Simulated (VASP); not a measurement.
A run of VASP 6.6.1 is set up as follows.

INCAR

```
SYSTEM = Be5Se2S3
ALGO = Normal
EDIFF = 1E-6
ENCUT = 520
GGA = PS
ISIF = 2
ISMEAR = -1
LASPH = .TRUE.
LCHARG = .FALSE.
LREAL = Auto
LWAVE = .FALSE.
NBANDS = 56
NELECT = 81.0
NELM = 100
PREC = Accurate
SIGMA = 0.05
```

File KPOINTS:

```
k-points
0
G
  4 4 1
  0 0 0
```

POSCAR

```
Be5Se2S3
1.0
    2.5644110000      2.5644110000      0.0000000000
   -2.5644110000      2.5644110000      0.0000000000
    0.0000000000      0.0000000000     24.1172790000
Be S Se
10 6 4
Direct
    0.0117140000      0.0014350000      0.0022210000
    0.9956440000      0.9687740000      0.1889690000
    0.9417320000      0.9976490000      0.3791140000
    0.9739260000      0.0107410000      0.5783580000
    0.9982710000      0.0013130000      0.7831660000
    0.5083380000      0.5198420000      0.0967870000
    0.4881290000      0.4695720000      0.2910500000
    0.5128720000      0.4905970000      0.4828380000
    0.5050920000      0.4958710000      0.6837680000
    0.4812320000      0.5174120000      0.8975860000
    0.4968140000      0.9881160000      0.0438970000
    0.4665170000      0.9960250000      0.2397250000
    0.5092550000      0.0140810000      0.4325690000
    0.9697880000      0.5128100000      0.1465360000
    0.9805680000      0.4995340000      0.3374360000
    0.9725710000      0.4515330000      0.5314400000
    0.4959040000      0.0300130000      0.6259950000
    0.5163880000      0.9861890000      0.8395840000
    0.0104850000      0.4919140000      0.7314120000
    0.9814870000      0.4736300000      0.9422870000
```

Potentials or basis: VASP PAW PBE potentials, release 64 (Be, S, Se).

The run is started by

```console
$ cat potpaw_PBE.64/Be/POTCAR potpaw_PBE.64/S/POTCAR potpaw_PBE.64/Se/POTCAR > POTCAR
$ mpirun -np 1 vasp_std > vasp.out
```

(1) What does it give for the largest force?

Answers

(1) 2.257 eV/Å.

Caveat: the k points lie up to 0.43 Å⁻¹ apart, too coarse for converged energies and pressures of a metal; the cell carries a net charge on a neutralising background, which shifts energy and pressure; the PAW data sets were made with another functional, which shifts forces and pressure a little; an odd number of electrons without spin polarisation forces a metal; a magnetic or distorted state may lie lower.

Run time: the PBEsol single point behind this (20 atoms in its input) took 14 min of wall time on one MPI rank of Intel Xeon 8259CL. The host was shared with other jobs.
